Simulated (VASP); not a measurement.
# GaP (F-43m) in VASP: a series of runs, part 2 of 2

VASP 6.6.1.

### 3 Relaxation of cell and atoms, LDA, target pressure 5 GPa, at which the enthalpy is minimised

This run uses another cell than the first one, of 18.64 Å³/atom.

The input, INCAR:

```
SYSTEM = GaP
  PREC = Accurate
  ENCUT = 500
  EDIFF = 1E-7
  ISMEAR = 0
  SIGMA = 0.01
  LREAL = .False.
  LASPH = .True.
  NELM = 120
  ALGO = Normal
  ISIF = 3
  LWAVE = .False.
  LCHARG = .False.
  GGA = CA
  IBRION = 2
  NSW = 80
  EDIFFG = -0.001
  PSTRESS = 50.0
  GGA_COMPAT = .False.
  NELMIN = 4
```

The input, KPOINTS:

```
regular mesh
0
Gamma
  10 10 10
  0 0 0
```

The input, POSCAR:

```
GaP
1.0
    0.0000000000      2.6514294726      2.6514294726
    2.6514294726      0.0000000000      2.6514294726
    2.6514294726      2.6514294726      0.0000000000
Ga P
1 1
Direct
    0.0000000000      0.0000000000      0.0000000000
    0.7500000000      0.7500000000      0.7500000000
```

Potentials or basis: VASP PAW LDA potentials, release 64 (Ga_d, P).

On the command line:

```console
$ cat potpaw_LDA.64/Ga_d/POTCAR potpaw_LDA.64/P/POTCAR > POTCAR
$ mpirun -np 1 vasp_std > vasp.out
```

Wall time 33 s (1 thread of Intel Xeon 8259CL, shared host); peak memory 0.16 GiB.

It converged, with:

```
Free energy                                                : -10.4243 eV
Relaxed volume                                             : 18.66 Å³/atom
Relaxed cell                                               : a = 3.751 Å, b = 3.751 Å, c = 3.751 Å, α = 60.00°, β = 60.00°, γ = 60.00°
Space group after relaxing (to 0.1 Å)                      : F-43m (No. 216)
Energy change on relaxing (the run minimises the enthalpy) : -0.6 meV/atom
Ionic steps                                                : 3
Pressure after relaxing                                    : 5.0 GPa
Band gap on the k mesh                                     : 1.31 eV (least direct gap 2.32 eV)
```

The path:
```csv
step,energy change (eV),largest force (eV/Å),pressure (GPa),volume (Å³)
1,0.0000,0.0000,5.12,37.28
2,-0.0023,0.0000,4.87,37.35
3,-0.0012,0.0000,5.00,37.32
```

Final structure:
```yaml
crystal:
  lattice:
    - [0.00000, 2.65234, 2.65234]
    - [2.65234, 0.00000, 2.65234]
    - [2.65234, 2.65234, 0.00000]
  atoms:
    - { symbol: Ga, position: [0.00000, 0.00000, 0.00000] }
    - { symbol: P, position: [0.75000, 0.75000, 0.75000] }
```

Levels at points of the mesh, in eV from the valence-band top:
```csv
k point,band 7,band 8,band 9,band 10,band 11,band 12
"(0.00, 0.00, 0.00)",0.00,0.00,0.00,2.32,3.76,3.76
"(0.50, 0.00, 0.00)",-7.20,-1.25,-1.25,1.77,4.60,4.60
"(0.50, 0.50, 0.00)",-7.24,-3.00,-3.00,1.32,1.59,11.07
```

Caveat: the cell is relaxed towards a set pressure, so the run minimises the enthalpy, not the energy. A k mesh can miss the band edges.

### 4 Relaxation of cell and atoms, LDA, target pressure 5 GPa, at which the enthalpy is minimised

This run uses another cell than the first one, of 18.64 Å³/atom.

The input, INCAR:

```
PREC = Accurate
ENCUT = 500
EDIFF = 1E-7
ISMEAR = 0
SIGMA = 0.01
LREAL = F
LASPH = T
NELM = 120
ALGO = Normal
ISIF = 3
LWAVE = F
LCHARG = F
IBRION = 2
NSW = 80
EDIFFG = -0.001
PSTRESS = 50.0
GGA_COMPAT = F
NELMIN = 4
```

The input, KPOINTS:

```
Automatic mesh
0
Gamma
  10 10 10
```

POSCAR is that of step 3.

On the command line:

```console
$ cat potpaw_LDA.64/Ga_d/POTCAR potpaw_LDA.64/P/POTCAR > POTCAR
$ mpirun -np 1 vasp_std > vasp.out
```

Wall time 33 s (1 thread of Intel Xeon 8259CL, shared host); peak memory 0.16 GiB.

The run converged. Its results:

| Property | Result |
| --- | --- |
| Free energy | -10.4243 eV |
| Relaxed volume | 18.66 Å³/atom |
| Relaxed cell | a = 3.751 Å, b = 3.751 Å, c = 3.751 Å, α = 60.00°, β = 60.00°, γ = 60.00° |
| Space group after relaxing (to 0.1 Å) | F-43m (No. 216) |
| Energy change on relaxing (the run minimises the enthalpy) | -0.6 meV/atom |
| Ionic steps | 3 |
| Pressure after relaxing | 5.0 GPa |
| Band gap on the k mesh | 1.31 eV (least direct gap 2.32 eV) |

Step by step:
| step | energy change (eV) | largest force (eV/Å) | pressure (GPa) | volume (Å³) |
| --- | --- | --- | --- | --- |
| 1 | 0.0000 | 0.0000 | 5.12 | 37.28 |
| 2 | -0.0023 | 0.0000 | 4.87 | 37.35 |
| 3 | -0.0012 | 0.0000 | 5.00 | 37.32 |

Final structure:
```
Ga P
1.0
     0.00000    2.65234    2.65234
     2.65234    0.00000    2.65234
     2.65234    2.65234    0.00000
Ga P
1 1
Direct
  0.00000 0.00000 0.00000
  0.75000 0.75000 0.75000
```

Levels at points of the mesh, in eV from the valence-band top:
```csv
k point,band 6,band 7,band 8,band 9,band 10,band 11,band 12,band 13
"(0.00, 0.00, 0.00)",-13.15,0.00,0.00,0.00,2.32,3.76,3.76,3.76
"(0.50, 0.00, 0.00)",-10.79,-7.20,-1.25,-1.25,1.77,4.60,4.60,8.18
"(0.50, 0.50, 0.00)",-9.76,-7.24,-3.00,-3.00,1.32,1.59,11.07,11.07
```

Caveat: the cell is relaxed towards a set pressure, so the run minimises the enthalpy, not the energy. A k mesh can miss the band edges.

### 5 Single point, LDA

This run uses another cell than the first one, of 14.60 Å³/atom.

The input, INCAR:

```
  PREC = Accurate
  ENCUT = 500
  EDIFF = 1E-6
  ISMEAR = 0
  SIGMA = 0.01
  LREAL = F
  LASPH = T
  NELM = 120
  ALGO = Normal
  ISIF = 2
  LWAVE = F
  LCHARG = F
  GGA = CA
  NBANDS = 16
  GGA_COMPAT = F
```

The input, KPOINTS:

```
regular mesh
0
Gamma
  8 8 8
```

The input, POSCAR:

```
GaP
1.0
    0.0000000000      2.4440310980      2.4440310980
    2.4440310980      0.0000000000      2.4440310980
    2.4440310980      2.4440310980      0.0000000000
Ga P
1 1
Direct
    0.0000000000      0.0000000000      0.0000000000
    0.7500000000      0.7500000000      0.7500000000
```

On the command line:

```console
$ cat potpaw_LDA.64/Ga_d/POTCAR potpaw_LDA.64/P/POTCAR > POTCAR
$ mpirun -np 1 vasp_std > vasp.out
```

Wall time 24 s (1 thread of Intel Xeon 8481C, shared host); peak memory 0.14 GiB.

Results (log left out):

* Free energy: -9.2362 eV
* Pressure: 50.2 GPa
* Band gap on the k mesh: 0.65 eV (least direct gap 3.49 eV)

Levels at points of the mesh, in eV from the valence-band top:
| k point | band 5 | band 6 | band 7 | band 8 | band 9 | band 10 | band 11 | band 12 | band 13 | band 14 |
| --- | --- | --- | --- | --- | --- | --- | --- | --- | --- | --- |
| (0.00, 0.00, 0.00) | -15.54 | -15.50 | 0.00 | 0.00 | 0.00 | 3.49 | 3.49 | 3.49 | 4.44 | 10.11 |
| (0.50, 0.00, 0.00) | -15.52 | -12.10 | -9.06 | -1.72 | -1.72 | 2.50 | 4.32 | 4.32 | 8.35 | 12.62 |
| (0.50, 0.50, 0.00) | -15.48 | -10.75 | -8.71 | -4.10 | -4.10 | 0.65 | 1.04 | 12.78 | 12.78 | 13.01 |

Caveat: the cell stands under pressure; semilocal functionals underestimate gaps, and a narrow one can read as zero. A k mesh can miss the band edges.

### 6 The runs side by side

```csv
task,cell,k mesh,gap on the mesh (eV),pressure (GPa)
relaxation of cell and atoms,"relaxed to 22 GPa from a = 3.689 Å, angles 60.0°, 2 atoms",10 × 10 × 10,1.03,22.0
relaxation of cell and atoms,"relaxed to 5 GPa from a = 3.750 Å, angles 60.0°, 2 atoms",10 × 10 × 10,1.31,5.0
single point,"a = 3.456 Å, angles 60.0°, 2 atoms",8 × 8 × 8,0.65,50.2
```

Alike in all rows: level LDA; potentials or basis VASP PAW LDA potentials, release 64 (Ga_d, P); no spin polarisation; cutoff (eV) 500; smearing gaussian 0.01 eV.

Caveats: the cell is relaxed towards a set pressure, so the run minimises the enthalpy, not the energy (at least some runs); the cell stands under pressure (at least some runs); semilocal functionals underestimate gaps, and a narrow one can read as zero (at least some runs).

Absolute energies hang on the potentials; compare differences alone.
